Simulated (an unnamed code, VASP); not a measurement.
## TaN: VASP beside the unnamed code

File INCAR:

```
SYSTEM = TaN
  ALGO = Normal
  EDIFF = 1E-6
  ENCUT = 700
  GGA = PS
  GGA_COMPAT = .FALSE.
  ISIF = 2
  ISMEAR = 0
  LASPH = .TRUE.
  LCHARG = .FALSE.
  LREAL = .FALSE.
  LWAVE = .FALSE.
  NBANDS = 16
  NELM = 120
  PREC = Accurate
  SIGMA = 0.15
```

The input KPOINTS:

```
k-points
0
G
  20 20 20
  0 0 0
```

File POSCAR:

```
TaN
1.0
    0.0877016528      2.1925413199      2.1925413199
    2.1925413199      0.0877016528      2.1925413199
    2.1925413199      2.1925413199      0.0877016528
Ta N
1 1
Direct
    0.5000000000      0.5000000000      0.5000000000
    0.0000000000      0.0000000000      0.0000000000
```

Input for the unnamed code:

```yaml
crystal:
  lattice:
    - [0.0877016528, 2.1925413199, 2.1925413199]
    - [2.1925413199, 0.0877016528, 2.1925413199]
    - [2.1925413199, 2.1925413199, 0.0877016528]
  atoms:
    - { symbol: Ta, position: [0.5, 0.5, 0.5] }
    - { symbol: "N", position: [0.0, 0.0, 0.0] }
basis:
  ecutwfc: 520.0
kpoints:
  mp_grid: { grid: [20, 20, 20] }
hamiltonian:
  xc: pbesol
  pseudopotentials: { kind: paw, paw: { folder: soft_1 } }
scf:
  occupations: { method: gaussian, width: 0.15 }
output:
  forces: true
  stress: true
  eigenvalues: true
```

Alike in both runs: task single point; functional PBEsol; k mesh 20 × 20 × 20; occupations gaussian, width 0.15 eV; no spin polarisation.

|  | VASP | unnamed code |
| --- | --- | --- |
| version | VASP 6.6.1 | unnamed code |
| potentials or method | VASP PAW PBE potentials, release 64 (Ta_sv_GW, N) | scalar-relativistic, plane waves, PAW |
| plane-wave cutoff (eV) | 700 | 520 |
| valence electrons in the cell | 18 | 18 |

The unnamed code gave:

| Item | Value |
| --- | --- |
| gap on the k mesh at the Fermi level (eV) | none |
| pressure (GPa) | 22.3 |
| traceless stress, the component that is largest in VASP (GPa) | -2.85 |

Question: Estimate VASP's values.

Answer: gap on the k mesh at the Fermi level (eV): none; pressure (GPa): 22.7; traceless stress, the component that is largest in VASP (GPa): -2.81.

VASP's potentials were made for PBE, not for PBEsol, and the unnamed code warns of the same on its side. A gap of «none» marks a metal or a gap that the smearing closes.

Neither program's run includes spin-orbit coupling.

Run times:

|  | VASP | unnamed code |
| --- | --- | --- |
| wall time | not given | 7.4 s |
| run on | 1 core | 1 thread |
| processor | Intel Xeon 6975P-C (Granite Rapids) | AMD EPYC 9R45 (Zen 5) |
| launch command | `mpirun -np 1 vasp_std > vasp.out` | `dft run input.yaml --threads 1 --pin off --max-ram 2048MiB --backend cpu --events-out ev --progress --plain --runs-dir out` |

Each time is that of a single run on a shared host, so it is rough. A time includes anything else that the run computed. The unnamed code was a development build.
